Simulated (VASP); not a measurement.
Set up this calculation in VASP 6.6.1, as the native input.

* Task: electric field gradients
* Functional: PBE
* Potentials or basis: VASP PAW PBE potentials, release 64 (Au)
* Cutoff: 400 eV
* k mesh: 12 × 12 × 12
* Occupations: fermi-dirac, width 0.08 eV
* Spin: no spin polarisation
* Dipole correction: no
* Further INCAR settings: ALGO = Normal; EDIFF = 1e-08; NBANDS = 12

The structure of Au lies in POSCAR:

```
Au
1.0
    2.6922198243      0.0000000000      0.0000000000
    0.0000000000      2.6922198243      0.0000000000
    0.0000000000      0.0000000000      2.6922198243
Au
1
Direct
    0.0000000000      0.0000000000      0.0000000000
```

This cell differs from its parent crystal: volume scaled by 0.9405.

One way to write it, as run:

INCAR

```
PREC = Accurate
ENCUT = 400
EDIFF = 1E-8
ISMEAR = -1
SIGMA = 0.08
LREAL = False
LASPH = True
NELM = 120
ALGO = Normal
ISIF = 2
LWAVE = False
LCHARG = False
GGA = PE
LEFG = True
NBANDS = 12
GGA_COMPAT = False
```

KPOINTS

```
Automatic mesh
0
Gamma
  12 12 12
```

Potentials or basis: VASP PAW PBE potentials, release 64 (Au).

Launch:

```bash
$ cat potpaw_PBE.64/Au/POTCAR > POTCAR
$ mpirun -np 1 vasp_std > vasp.out
```

Results of the run:

```yaml
Pressure: 7.4 GPa
```

Caveat: without QUAD_EFG the Cq values of the log hold for a quadrupole moment of 1 mb, not for the nuclei.

Run time: 5.5 s on 1 thread of AMD EPYC 9R45 96-Core Processor (Zen 5) (shared host), peak memory 0.09 GiB.
